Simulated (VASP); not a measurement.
A run of VASP 6.6.1:

INCAR

```
SYSTEM = CaMg3Ir
ALGO     = Normal         ! electronic algorithm
EDIFF    = 1E-5           ! SCF threshold, eV
ENCUT    = 440            ! plane-wave cutoff, eV
GGA      = PE             ! functional
GGA_COMPAT= .False.      
IBRION   = 0              ! ionic algorithm
ISIF     = 2              ! what is computed and relaxed
ISMEAR   = 0              ! smearing method
ISYM     = 0            
LANGEVIN_GAMMA= 10 10 10     
LASPH    = .True.         ! aspherical terms in the spheres
LCHARG   = .True.         ! write CHGCAR
LREAL    = .False.        ! projectors in reciprocal space
LWAVE    = .False.        ! write WAVECAR
MAXMIX   = 40           
MDALGO   = 3            
NBANDS   = 20             ! bands
NELM     = 120            ! most SCF steps
NELMIN   = 4            
NSW      = 30             ! ionic steps
POTIM    = 1.0            ! step
PREC     = Normal         ! precision mode
RANDOM_SEED= 450370 0 0   
SIGMA    = 0.1            ! smearing width, eV
TEBEG    = 300.0        
TEEND    = 300.0
```

Contents of KPOINTS:

```
k-points
0
Gamma
  3 4 3
  0 0 0
```

Contents of POSCAR:

```
CaMg3Ir
1.0
    4.4758370000     -0.4426720000      0.3579420000
    0.0385000000      4.0600770000     -0.4603470000
   -0.6140500000      0.3494440000      4.5900130000
Mg Ir Ca
3 1 1
Direct
    0.6651710000      0.1098790000      0.1359090000
    0.4318840000      0.5101770000      0.4235410000
    0.7681150000      0.6097340000      0.8632000000
    0.9560320000      0.7208970000      0.3792760000
    0.1543880000      0.1507040000      0.8215220000
```

Potentials or basis: VASP PAW PBE potentials, release 64 (Mg, Ir, Ca_sv).

The run is started by

```bash
$ cat potpaw_PBE.64/Mg/POTCAR potpaw_PBE.64/Ir/POTCAR potpaw_PBE.64/Ca_sv/POTCAR > POTCAR
$ mpirun -np 1 vasp_std > vasp.out
```

Hardware: 1 thread of Intel(R) Xeon(R) Processor (Emerald Rapids) (shared host).

Estimate the wall time of this run.

Wall time 5.6 min on 1 thread of Intel(R) Xeon(R) Processor (Emerald Rapids), with other jobs on the host, peak memory 0.2 GiB. Counts: scf iterations 128, k points 19, ion steps 30.
